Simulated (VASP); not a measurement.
# KRb2BiF5 (a cell with a defect) in VASP: single point with PBE

Aim: the single point of KRb2BiF5 (a cell with a defect) with PBE.

Everything below comes from runs of VASP 6.6.1. Logs are shortened: lines on timing, memory, paths and dates and some standing lists are left out, and cuts for length are marked.

**1. The cell of the first run**

The cell holds a defect, 9 atoms: a = 6.587 Å, b = 6.587 Å, c = 6.587 Å, α = 60.00°, β = 60.00°, γ = 60.00°.

**2. Single point, PBE**

INCAR

```
SYSTEM = KRb2BiF5
PREC = Accurate
ENCUT = 520
EDIFF = 1E-6
ISMEAR = -1
SIGMA = 0.05
LREAL = .False.
LASPH = .True.
NELM = 120
ALGO = Normal
ISIF = 2
LWAVE = .False.
LCHARG = .False.
GGA = PE
NBANDS = 48
GGA_COMPAT = .False.
```

KPOINTS

```
regular mesh
0
Gamma
  3 3 3
  0 0 0
```

POSCAR

```
KRb2BiF5
1.0
    0.0000000000      4.6578050000      4.6578050000
    4.6578050000      0.0000000000      4.6578050000
    4.6578050000      4.6578050000      0.0000000000
F K Rb Bi
5 1 2 1
Direct
    0.8458319960      0.2753972096      0.1939768840
    0.1767163932      0.6757836578      0.3240076603
    0.1921563913      0.6868022599      0.8309873428
   -0.1516016665      0.2877842675      0.7084004161
    0.6439221908      0.8796894675      0.1412467890
    0.5226442498      0.5048989814      0.4948502567
    0.2416807917      0.2591218396      0.2582398791
    0.7807474765      0.7188356962      0.7678347419
    0.0193605142     -0.0163264671      0.0086966930
```

Potentials or basis: VASP PAW PBE potentials, release 64 (F, K_sv, Rb_sv, Bi_d).

Run with:

```sh
$ cat potpaw_PBE.64/F/POTCAR potpaw_PBE.64/K_sv/POTCAR potpaw_PBE.64/Rb_sv/POTCAR potpaw_PBE.64/Bi_d/POTCAR > POTCAR
$ mpirun -np 1 vasp_std > vasp.out
```

OUTCAR:

```text
SYSTEM = KRb2BiF5
   PREC = Accurate
   ENCUT = 520
   EDIFF = 1E-6
   ISMEAR = -1
   LREAL = .False.
   LASPH = .True.
   NELM = 120
   ISIF = 2
   GGA = PE

 ion  position               nearest neighbor table
   1  0.846  0.275  0.194-   9 2.29   6 2.51   7 2.79   8 2.89   8 3.74   7 3.84
   2  0.177  0.676  0.324-   9 2.31   6 2.54   7 2.78   8 2.81   8 3.85
   3  0.192  0.687  0.831-   9 2.28   6 2.51   8 2.83   7 2.83   7 3.79   8 3.79
   4  0.848  0.288  0.708-   9 2.28   6 2.56   7 2.82   8 2.84   8 3.80   7 3.84
   5  0.644  0.880  0.141-   9 2.51   6 2.55   7 2.67   8 2.72
   6  0.523  0.505  0.495-   3 2.51   1 2.51   2 2.54   5 2.55   4 2.56   7 3.87   8 3.91   8 4.00
                             8 4.01   7 4.06   7 4.11   7 4.11   8 4.23
   7  0.242  0.259  0.258-   5 2.67   2 2.78   1 2.79   4 2.82   3 2.83   3 3.79   4 3.84   1 3.84
                             6 3.87   9 3.90   9 4.02   9 4.04   6 4.06   6 4.11   6 4.11   9 4.18
   8  0.781  0.719  0.768-   5 2.72   2 2.81   3 2.83   4 2.84   1 2.89   1 3.74   3 3.79   4 3.80
                             2 3.85   6 3.91   9 3.95   6 4.00   9 4.00   6 4.01   9 4.08   9 4.10
   9  0.019  0.984  0.009-   4 2.28   3 2.28   1 2.29   2 2.31   5 2.51   7 3.90   8 3.95   8 4.00
                             7 4.02   7 4.04   8 4.08   8 4.10   7 4.18

  LATTYP: Found a face centered cubic cell.
 ALAT       =     9.3156100000

  Lattice vectors:

 A1 = (   0.0000000000,   4.6578050000,   4.6578050000)
 A2 = (   4.6578050000,   0.0000000000,   4.6578050000)
 A3 = (   4.6578050000,   4.6578050000,   0.0000000000)

Analysis of symmetry for initial positions (statically):
=====================================================================
 Subroutine PRICEL returns:
 Original cell was already a primitive cell.

 Routine SETGRP: Setting up the symmetry group for a
 face centered cubic supercell.

 Subroutine GETGRP returns: Found  1 space group operations
 (whereof  1 operations were pure point group operations)
 out of a pool of 48 trial point group operations.

The static configuration has the point symmetry C_1 .

Analysis of symmetry for dynamics (positions and initial velocities):
=====================================================================
 Subroutine PRICEL returns:
 Original cell was already a primitive cell.

 Routine SETGRP: Setting up the symmetry group for a
 face centered cubic supercell.

 Subroutine GETGRP returns: Found  1 space group operations
 (whereof  1 operations were pure point group operations)
 out of a pool of 48 trial point group operations.

The dynamic configuration has the point symmetry C_1 .

 Subroutine INISYM returns: Found  1 space group operations
 (whereof  1 operations are pure point group operations),
 and found     1 'primitive' translations

----------------------------------------------------------------------------------------

                                     Primitive cell

  volume of cell :     202.1035

  direct lattice vectors                    reciprocal lattice vectors
     0.000000000  4.657805000  4.657805000    -0.107346701  0.107346701  0.107346701
     4.657805000  0.000000000  4.657805000     0.107346701 -0.107346701  0.107346701
     4.657805000  4.657805000  0.000000000     0.107346701  0.107346701 -0.107346701

  length of vectors
     6.587131002  6.587131002  6.587131002     0.185929940  0.185929940  0.185929940

  position of ions in fractional coordinates (direct lattice)
     0.845831996  0.275397210  0.193976884
     0.176716393  0.675783658  0.324007660
     0.192156391  0.686802260  0.830987343
     0.848398334  0.287784268  0.708400416
     0.643922191  0.879689468  0.141246789
     0.522644250  0.504898981  0.494850257
     0.241680792  0.259121840  0.258239879
     0.780747476  0.718835696  0.767834742
     0.019360514  0.983673533  0.008696693

  ion indices of the primitive-cell ions
   primitive index   ion index
                 1           1
                 2           2
                 3           3
                 4           4
                 5           5
                 6           6
                 7           7
                 8           8
                 9           9

----------------------------------------------------------------------------------------

 KPOINTS: regular mesh

Automatic generation of k-mesh.
 Grid dimensions read from file:
 generate k-points for:    3    3    3

 Generating k-lattice:

  Cartesian coordinates                     Fractional coordinates (reciprocal lattice)
    -0.035782234  0.035782234  0.035782234     0.333333333  0.000000000  0.000000000
     0.035782234 -0.035782234  0.035782234     0.000000000  0.333333333  0.000000000
     0.035782234  0.035782234 -0.035782234     0.000000000  0.000000000  0.333333333

  Length of vectors
     0.061976647  0.061976647  0.061976647

  Shift w.r.t. Gamma in fractional coordinates (k-lattice)
     0.000000000  0.000000000  0.000000000

 Subroutine IBZKPT returns following result:
 ===========================================

 Found     14 irreducible k-points:

 Following reciprocal coordinates:
            Coordinates               Weight
  0.000000  0.000000  0.000000      1.000000
  0.333333  0.000000  0.000000      2.000000
  0.000000  0.333333  0.000000      2.000000
  0.000000  0.000000  0.333333      2.000000
  0.333333  0.333333  0.333333      2.000000
  0.333333  0.333333  0.000000      2.000000
  0.000000  0.333333  0.333333      2.000000
  0.333333  0.000000  0.333333      2.000000
 -0.333333  0.333333  0.000000      2.000000
  0.000000 -0.333333  0.333333      2.000000
  0.333333  0.000000 -0.333333      2.000000
  0.333333  0.333333 -0.333333      2.000000
 -0.333333  0.333333 -0.333333      2.000000
  0.333333 -0.333333 -0.333333      2.000000
   k-points           NKPTS =     14   k-points in BZ     NKDIM =     14   number of bands    NBANDS=     48
   number of dos      NEDOS =    301   number of ions     NIONS =      9
   total plane-waves  NPLWV = 125000
   dimension x,y,z NGX =    50 NGY =   50 NGZ =   50
   dimension x,y,z NGXF=   100 NGYF=  100 NGZF=  100
   ions per type =               5   1   2   1
   NGX,Y,Z   is equivalent  to a cutoff of  12.62, 12.62, 12.62 a.u.
   NGXF,Y,Z  is equivalent  to a cutoff of  25.24, 25.24, 25.24 a.u.
 SYSTEM =  KRb2BiF5
   PREC   = accura    normal or accurate (medium, high low for compatibility)
   ISTART =      0    job   : 0-new  1-cont  2-samecut
   ICHARG =      2    charge: 1-file 2-atom 10-const
   ISPIN  =      1    spin polarized calculation?
   LNONCOLLINEAR =      F non collinear calculations
   LSORBIT =      F    spin-orbit coupling
   LASPH  =      T    aspherical Exc in radial PAW
   ENCUT  =  520.0 eV  38.22 Ry    6.18 a.u.  12.25 12.25 12.25*2*pi/ulx,y,z
   NELM   =    120;   NELMIN=  2; NELMDL= -5     # of ELM steps
   EDIFF  = 0.1E-05   stopping-criterion for ELM
   LREAL  =      F    real-space projection
   EDIFFG = 0.1E-04   stopping-criterion for IOM
   NSW    =      0    number of steps for IOM
   IBRION =     -1    ionic relax: 0-MD 1-quasi-New 2-CG
   NFREE  =      0    steps in history (QN), initial steepest desc. (CG)
   ISIF   =      2    stress and relaxation
   ISYM   =      2    0-nonsym 1-usesym 2-fastsym
   POTIM  = 0.5000    time-step for ionic-motion
   TEBEG  =    0.0;   TEEND  =   0.0 temperature during run
   PSTRESS=    0.0 pullay stress
   NELECT =      77.0000    total number of electrons
   NUPDOWN=      -1.0000    fix difference up-down
   EMIN   =  10.00;   EMAX   =-10.00  energy-range for DOS
   EFERMI =   0.00;   METHOD = LEGACY
   ISMEAR =    -1;   SIGMA  =   0.05  broadening in eV -4-tet -1-fermi 0-gaus
   EFERMI_NEDOS =   21; number of points for ismear=-14 and -15
   IALGO  =     38    algorithm
   IMIX   =      4    mixing-type and parameters
     AMIX     =   0.40;   BMIX     =  1.00
     AMIX_MAG =   1.60;   BMIX_MAG =  1.00
  volume/ion in A,a.u.               =      22.46       151.54
  Fermi-wavevector in a.u.,A,eV,Ry     =   1.186808  2.242742 19.163984  1.408513
  Thomas-Fermi vector in A             =   2.322973
   LORBIT       =      0    0 simple, 1 ext, 2 COOP (PROOUT), +10 PAW based schemes
   GGA     = PE    functional components
   LHFCALC =     F    Hartree Fock is set to
   AEXX    =    0.0000 exact exchange contribution
   IVDW    =     0    specifies the selected vdW correction
   LEPSILON=     F    determine dielectric tensor
   LRPA    =     F    only Hartree local field effects (RPA)
 non-spin polarized calculation
  energy-cutoff  :      520.00
  volume of cell :      202.10
 maximum number of plane-waves:      5577
 NGX is ok and might be reduce to    50
   NGX = 25   NGY = 25   NGZ = 25

 number of electron      76.9999993 magnetization

 Free energy of the ion-electron system (eV)
  ---------------------------------------------------
  ext. energy  EPLUGINS =         0.00000000
  ---------------------------------------------------
  free energy    TOTEN  =       -37.20958883 eV

  energy without entropy =      -37.16027034  energy(sigma->0) =      -37.18492958

 E-fermi :   2.2868     XC(G=0):  -8.1294

 val. band max:        2.2736403189   @ k =   0.3333   0.3333   0.3333
 cond. band min:       2.3413184064   @ k =   0.3333   0.0000   0.3333
 fundamental gap:      0.0676780875
 Fermi energy:         2.2867785191

 k-point     1 :       0.0000    0.0000    0.0000
  band No.  band energies     occupation
      1     -27.8847      2.00000
      2     -25.0833      2.00000
      3     -24.9463      2.00000
      4     -22.4902      2.00000
      5     -22.1490      2.00000
      6     -21.7580      2.00000
[... 40 lines left out ...]
     47       8.3871      0.00000
     48       8.5353      0.00000

 k-point     2 :       0.3333    0.0000    0.0000
  band No.  band energies     occupation
      1     -27.8843      2.00000
      2     -25.0813      2.00000
      3     -24.9475      2.00000
      4     -22.4953      2.00000
      5     -22.1560      2.00000
      6     -21.7578      2.00000
[... 40 lines left out ...]
     47       7.7180      0.00000
     48       8.2118      0.00000

 k-point     3 :       0.0000    0.3333    0.0000
  band No.  band energies     occupation
      1     -27.8844      2.00000
      2     -25.0807      2.00000
      3     -24.9471      2.00000
      4     -22.4885      2.00000
      5     -22.1624      2.00000
      6     -21.7577      2.00000
[... 40 lines left out ...]
     47       7.9336      0.00000
     48       8.1960      0.00000

 k-point     4 :       0.0000    0.0000    0.3333
  band No.  band energies     occupation
      1     -27.8843      2.00000
      2     -25.0808      2.00000
      3     -24.9477      2.00000
      4     -22.4923      2.00000
      5     -22.1570      2.00000
      6     -21.7578      2.00000
[... 448 lines left out ...]
     47       8.2891      0.00000
     48       8.4436      0.00000

 k-point    13 :      -0.3333    0.3333   -0.3333
  band No.  band energies     occupation
      1     -27.8843      2.00000
      2     -25.0795      2.00000
      3     -24.9478      2.00000
      4     -22.4862      2.00000
      5     -22.1582      2.00000
      6     -21.7577      2.00000
[... 40 lines left out ...]
     47       8.0301      0.00000
     48       8.1371      0.00000

 k-point    14 :       0.3333   -0.3333   -0.3333
  band No.  band energies     occupation
      1     -27.8842      2.00000
      2     -25.0801      2.00000
      3     -24.9477      2.00000
      4     -22.4873      2.00000
      5     -22.1559      2.00000
      6     -21.7579      2.00000
[... 40 lines left out ...]
     47       7.9272      0.00000
     48       8.1447      0.00000

------------------------ aborting loop because EDIFF is reached ----------------------------------------

  FORCE on cell =-STRESS in cart. coord.  units (eV):
  Direction    XX          YY          ZZ          XY          YZ          ZX
  --------------------------------------------------------------------------------------
  -------------------------------------------------------------------------------------
  Total        4.0112181      2.8180466      2.2695332      0.0421312      0.1938676      0.4679143
  in kB       31.7989628     22.3400861     17.9917422      0.3339957      1.5368872      3.7093943
  external PRESSURE =      24.0435970 kB  Pullay stress =       0.0000000 kB

 VOLUME and BASIS-vectors are now :
 -----------------------------------------------------------------------------
  energy-cutoff  :      520.00
  volume of cell :      202.10
      direct lattice vectors                 reciprocal lattice vectors
     0.000000000  4.657805000  4.657805000    -0.107346701  0.107346701  0.107346701
     4.657805000  0.000000000  4.657805000     0.107346701 -0.107346701  0.107346701
     4.657805000  4.657805000  0.000000000     0.107346701  0.107346701 -0.107346701

 POSITION                                       TOTAL-FORCE (eV/Angst)
 -----------------------------------------------------------------------------------
      2.18625      4.84323      5.22247         0.005998     -0.000595      0.003570
      4.65683      2.33228      3.97078        -0.000443      0.004228     -0.001813
      7.06957      4.76560      4.09402        -0.009315      0.000486     -0.004576
      4.64003      7.25126      5.29212         0.000943     -0.014043      0.005835
      4.75532      3.65716      7.09669        -0.000049      0.001392      0.013362
      4.65664      4.73929      4.78610        -0.000815      0.002745     -0.011307
      2.40977      2.32853      2.33264         0.001490      0.002082     -0.000825
      6.92462      7.21299      6.98477        -0.000229     -0.011077     -0.001498
      4.62227      0.13068      4.67194         0.002419      0.014782     -0.002747
 -----------------------------------------------------------------------------------
    total drift:                                0.000116     -0.000340      0.000981

  FREE ENERGIE OF THE ION-ELECTRON SYSTEM (eV)
  ---------------------------------------------------
  free  energy   TOTEN  =       -37.2095888262 eV

  energy  without entropy=      -37.1602703386  energy(sigma->0) =      -37.18492958
```

It took 4.5 min on 1 thread of Intel Xeon 8481C, shared host; peak memory 0.42 GiB.

What came out:

| Property | Result |
| --- | --- |
| Free energy | -37.2096 eV |
| Pressure | 2.4 GPa |
| Largest force | 0.015 eV/Å |
| Band gap on the k mesh | zero (an odd number of electrons rules out a gap without spin polarisation) |

Forces in eV/Å, atoms in the order of the input:
```
F    0.006 -0.001  0.004
F    0.000  0.004 -0.002
F   -0.009  0.000 -0.005
F    0.001 -0.014  0.006
F    0.000  0.001  0.013
K   -0.001  0.003 -0.011
Rb   0.001  0.002 -0.001
Rb   0.000 -0.011 -0.001
Bi   0.002  0.015 -0.003
```

Stress tensor (GPa, compression positive):
```
3.18 0.03 0.37
0.03 2.23 0.15
0.37 0.15 1.80
```

Levels at points of the mesh, in eV from the Fermi level:
| k point | band 35 | band 36 | band 37 | band 38 | band 39 | band 40 | band 41 | band 42 | band 43 | band 44 |
| --- | --- | --- | --- | --- | --- | --- | --- | --- | --- | --- |
| (0.00, 0.00, 0.00) | -4.80 | -4.52 | -4.46 | -4.10 | 0.09 | 1.85 | 2.19 | 2.41 | 3.94 | 4.53 |

Caveat: the k points lie up to 0.39 Å⁻¹ apart, too coarse for converged energies and pressures of a metal; spin-orbit coupling is left out, which moves the levels of the heavy elements; an odd number of electrons without spin polarisation forces a metal; a magnetic or distorted state may lie lower.

The gap in the log of VASP goes by the Fermi energy; the results here count the filled bands.